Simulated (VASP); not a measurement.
Set up this calculation in VASP 6.6.1, as the native input.

* Task: single point
* Functional: PBE
* Potentials or basis: VASP PAW PBE potentials, release 64 (Mn_pv, O)
* Cutoff: 520 eV
* k mesh: 14 × 14 × 6
* Occupations: gaussian, width 0.05 eV
* Spin: no spin polarisation
* Dipole correction: no
* Further INCAR settings: ALGO = Normal; EDIFF = 1e-06; NBANDS = 20

The structure of MnO2 lies in POSCAR:

```
MnO2
1.0
    2.8768068094      0.0000000000      0.0000000000
   -1.4384034047      2.4913877787      0.0000000000
    0.0000000000      0.0000000000      5.4464523635
Mn O
1 2
Direct
    0.0000000000      0.0000000000      0.0000000000
    0.3333333333      0.6666666667      0.1753671606
    0.6666666667      0.3333333333      0.8246328394
```

These files were run (other wordings do the same):

INCAR

```
ALGO = Normal
EDIFF = 1E-6
ENCUT = 520
GGA = PE
ISIF = 2
ISMEAR = 0
LASPH = True
LCHARG = False
LREAL = False
LWAVE = False
NBANDS = 20
NELM = 60
PREC = Accurate
SIGMA = 0.05
```

KPOINTS

```
k-points
0
Gamma
  14 14 6
```

Potentials or basis: VASP PAW PBE potentials, release 64 (Mn_pv, O).

The run is started by

```bash
$ cat potpaw_PBE.64/Mn_pv/POTCAR potpaw_PBE.64/O/POTCAR > POTCAR
$ mpirun -np 1 vasp_std > vasp.out
```

It gave:

```yaml
Pressure: -7.2 GPa
Largest_force: 0.295 eV/Å
```

Caveat: an odd number of electrons without spin polarisation forces a metal; a magnetic or distorted state may lie lower; the run has no spin polarisation.

Run time: 38 s on 1 thread of Intel(R) Xeon(R) 6975P-C (Granite Rapids) (shared host), peak memory 0.22 GiB.
